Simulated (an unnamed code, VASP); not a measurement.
**BaTiO3 in VASP and in the unnamed code**

```
Ba Ti O
1.0
     3.87043    0.00000    0.00000
     0.00000    3.87043    0.00000
     0.00000    0.00000    3.87043
Ba Ti O
1 1 3
Direct
  0.50000 0.50000 0.50000
  0.00000 0.00000 0.00000
  0.50000 0.00000 0.00000
  0.00000 0.50000 0.00000
  0.00000 0.00000 0.50000
```

Alike in both runs: task single point; functional r2SCAN; k mesh 8 × 8 × 8; occupations gaussian, width 0.02 eV; no spin polarisation.

```csv
,VASP,unnamed code
version,VASP 6.6.1,unnamed code
potentials or method,"VASP PAW PBE potentials, release 64 (Ba_sv, Ti_sv, O)","scalar-relativistic, plane waves, PAW"
plane-wave cutoff (eV),520,500
valence electrons in the cell,40,40
```

VASP gave:

* gap on the k mesh at the Fermi level (eV): 2.37
* least direct gap on the mesh (eV): 2.41
* pressure (GPa): 23.9

Question: Estimate the unnamed code's values.

Answer: gap on the k mesh at the Fermi level (eV): 2.39; least direct gap on the mesh (eV): 2.39; pressure (GPa): 21.0.

VASP's potentials were made for PBE, not for r2SCAN. The functional is the same, so the differences come from potentials, cutoffs and numerics.

Spin-orbit coupling is off throughout.

Run times:

- unnamed code: 3.8 s of wall time on 1 thread of an Intel Xeon 6975P-C (Granite Rapids), started by `dft run input.yaml --threads 1 --pin off --max-ram 2560MiB --backend cpu --events-out ev --progress --plain --runs-dir out`.

Each run was timed once on a shared host, so it is rough. A time includes anything else that the run computed. The unnamed code was a development build. These times show the scale of the cost.
